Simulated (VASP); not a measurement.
The system is Ba.

```
Ba
1.0
    -2.50650    2.50650    2.50650
     2.50650   -2.50650    2.50650
     2.50650    2.50650   -2.50650
Ba
1
Direct
  0.00000 0.00000 0.00000
```

```yaml
Program: VASP 6.6.1
Task: relaxation of cell and atoms
Functional: r2SCAN
Potentials_or_basis: VASP PAW PBE potentials, release 64 (Ba_sv)
Cutoff: 550 eV
k_mesh: 6 × 6 × 6
Occupations: fermi-dirac, width 0.02 eV
Spin: no spin polarisation
```

At the start: pressure 0.4 GPa; volume 62.99 Å³/atom.

Q: Where does the relaxation end?

A: Over 3 steps the energy falls by 3.6 meV/atom and the volume is 66.15 Å³/atom (+5.0 %); space group Im-3m (No. 229, to 0.1 Å) before and after.

The path:
| step | energy change (eV) | largest force (eV/Å) | pressure (GPa) | volume (Å³) |
| --- | --- | --- | --- | --- |
| 1 | 0.0000 | 0.0000 | 0.41 | 62.99 |
| 2 | -0.0027 | 0.0000 | 0.19 | 64.47 |
| 3 | -0.0036 | 0.0000 | -0.02 | 66.15 |

Final structure:
```cif
data_structure
_symmetry_space_group_name_H-M 'P 1'
_symmetry_Int_Tables_number 1
_cell_length_a 4.4129
_cell_length_b 4.4129
_cell_length_c 4.4129
_cell_angle_alpha 109.471
_cell_angle_beta 109.471
_cell_angle_gamma 109.471
_cell_volume 66.15
loop_
_atom_site_label
_atom_site_type_symbol
_atom_site_fract_x
_atom_site_fract_y
_atom_site_fract_z
_atom_site_occupancy
Ba1 Ba 0.00000 0.00000 0.00000 1
```

Caveat: the PAW data sets were made with another functional, which shifts forces and pressure a little.

Timing: the r2SCAN cell relaxation behind this took 4.8 min of wall time on one MPI rank of Intel Xeon (Emerald Rapids). Launch command: `mpirun -np 1 vasp_std > vasp.out`. The host was shared, so the time is rough.
